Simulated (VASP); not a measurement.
ZnO, 4 atoms in the cell. The structure is hexagonal, space group P6_3mc (No. 186). Conventional cell: a = 3.280 Å, b = 3.280 Å, c = 5.047 Å, α = 90.00°, β = 90.00°, γ = 120.00°. Within 2.6 Å of Zn (site symmetry 3m) lie 4 O at 1.95 to 2.07 Å. O (site symmetry 3m) has 4 Zn at 1.95 to 2.07 Å within 2.6 Å.  This cell differs from its parent crystal: atoms displaced along a vibrational mode, the cell strained.

| Property | Result |
| --- | --- |
| Program | VASP 6.6.1 |
| Task | single point |
| Functional | PBE |
| Potentials or basis | VASP PAW PBE potentials, release 64 (Zn, O) |
| Cutoff | 600 eV |
| k mesh | 9 × 9 × 6 |
| Occupations | gaussian, width 0.05 eV |
| Spin | no spin polarisation |
| Dipole correction | no |
| Further INCAR settings | ALGO = Normal; EDIFF = 1e-06; NBANDS = 26 |

Potentials or basis: VASP PAW PBE potentials, release 64 (Zn, O).

Launch:

```bash
$ cat potpaw_PBE.64/Zn/POTCAR potpaw_PBE.64/O/POTCAR > POTCAR
$ mpirun -np 1 vasp_std > vasp.out
```

Hardware: 1 thread of Intel Xeon 8481C, on a shared host.

Task: How long does it take, and how much memory?

Result: Wall time 69 s on 1 thread of Intel Xeon 8481C (shared host), peak memory 0.21 GiB. Counts: scf iterations 15, k points 48.
